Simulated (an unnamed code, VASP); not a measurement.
## One calculation of Sn2Bi2S, two programs

```
CELL_PARAMETERS angstrom
4.29920 0.00000 0.00000
-2.14960 3.72322 0.00000
0.00000 0.00000 9.19810
ATOMIC_POSITIONS crystal
Sn 0.33333 0.66667 0.59923
Sn 0.66667 0.33333 0.40077
Bi 0.33333 0.66667 0.19138
Bi 0.66667 0.33333 0.80862
S 0.00000 0.00000 0.00000
```

Change from the starting cell: species swapped into the SrCd2Sb2 type (P-3m1, No. 164).

Alike in both runs: functional PBE; k mesh 12 × 12 × 4; occupations gaussian, width 0.1 eV; no spin polarisation.

The unnamed code relaxed the structure, and its values are those at the end. VASP's run is a single point on that final structure, the one shown.

|  | VASP | unnamed code |
| --- | --- | --- |
| version | VASP 6.6.1 | unnamed code |
| potentials or method | VASP PAW PBE potentials, release 64 (Sn_d, Bi_d, S) | scalar-relativistic, plane waves, PAW |
| plane-wave cutoff (eV) | 520 | 420 |
| valence electrons in the cell | 64 | 64 |

The unnamed code gave:

```
gap on the k mesh at the Fermi level (eV) : none
pressure (GPa)                            : 0.0
```

**Question.** Which values does VASP return?

**Answer.** gap on the k mesh at the Fermi level (eV): none; pressure (GPa): -0.1.

A gap of «none» marks a metal or a gap that the smearing closes.

Neither program's run includes spin-orbit coupling.

Cost of the runs:

|  | unnamed code | VASP |
| --- | --- | --- |
| wall time | 232 s | not given |
| run on | 1 thread | 1 core |
| processor | Intel Xeon at 2.5 GHz (Skylake/Cascade Lake) | AMD EPYC 9R45 (Zen 5) |
| launch command | `dft run input.yaml --threads 1 --pin off --max-ram 2560MiB --backend cpu --events-out ev --progress --plain --runs-dir out` | `mpirun -np 1 vasp_std > vasp.out` |

Each time is that of a single run on a shared host, so it is rough. The unnamed code's time covers its whole relaxation, of 4 steps. The unnamed code was a development build. These times show the scale of the cost.
